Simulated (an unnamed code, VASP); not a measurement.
# HfH2: VASP beside the unnamed code

Contents of INCAR:

```
ALGO = Normal ; EDIFF = 1E-8
ENCUT = 520 ; GGA = CA
ISIF = 2 ; ISMEAR = -1
LASPH = True ; LCHARG = False
LEFG = True ; LREAL = False
LWAVE = False ; NBANDS = 13
NELM = 80 ; PREC = Accurate
SIGMA = 0.03
```

The input KPOINTS:

```
k-points
0
Gamma
  12 12 12
```

File POSCAR:

```
HfH2
1.0
   -1.7035002431      1.7035002431      2.1359875100
    1.7035002431     -1.7035002431      2.1359875100
    1.7035002431      1.7035002431     -2.1359875100
Hf H
1 2
Direct
    0.0000000000      0.0000000000      0.0000000000
    0.7500000000      0.2500000000      0.5000000000
    0.2500000000      0.7500000000      0.5000000000
```

Input for the unnamed code:

```yaml
crystal:
  lattice:
    - [-1.7035002431, 1.7035002431, 2.13598751]
    - [1.7035002431, -1.7035002431, 2.13598751]
    - [1.7035002431, 1.7035002431, -2.13598751]
  atoms:
    - { symbol: Hf, position: [0.0, 0.0, 0.0] }
    - { symbol: H, position: [0.75, 0.25, 0.5] }
    - { symbol: H, position: [0.25, 0.75, 0.5] }
kpoints:
  mp_grid: { grid: [12, 12, 12] }
scf:
  occupations: { method: fermi_dirac, width: 0.03 }
hamiltonian:
  xc: lda
  pseudopotentials: { kind: paw }
output:
  forces: true
  stress: true
  eigenvalues: true
  efg: { contact_densities: true }
```

Change from the starting cell: volume scaled by 0.94, PAW files.

Alike in both runs: task electric field gradients; functional LDA; k mesh 12 × 12 × 12; occupations fermi-dirac, width 0.03 eV; no spin polarisation.

|  | VASP | unnamed code |
| --- | --- | --- |
| version | VASP 6.6.1 | unnamed code |
| potentials or method | VASP PAW LDA potentials, release 64 (Hf_pv, H) | PAW with the unnamed code's default frozen-core files, scalar-relativistic |
| plane-wave cutoff (eV) | 520 | 420 |
| valence electrons in the cell | 12 | 28 |

The unnamed code gave:

```
pressure (GPa)                                                : 0.8
traceless stress, the component that is largest in VASP (GPa) : -1.53
size of Vzz on the site where it differs most (V/Å²)          : 34.1
```

Which values does VASP return?

Pressure (GPa): 0.8; traceless stress, the component that is largest in VASP (GPa): -1.54; size of Vzz on the site where it differs most (V/Å²): 27.4.

LDA's correlation is that of Perdew and Zunger in VASP and of Perdew and Wang (1992) in the unnamed code. VASP's potentials hold 12 valence electrons a cell and the unnamed code's 28, so a difference there can come from the potentials and not from the codes.

Neither program's run includes spin-orbit coupling.

How long it took:

- unnamed code: 5.4 s of wall time on 1 thread of an Arm Neoverse V2, started by `dft run input.yaml --threads 1 --pin off --max-ram 4096MiB --backend cpu --events-out ev --progress --plain --runs-dir out`.

Each run was timed once on a host shared with other jobs, which can slow it. A time includes anything else that the run computed. The unnamed code was a development build.
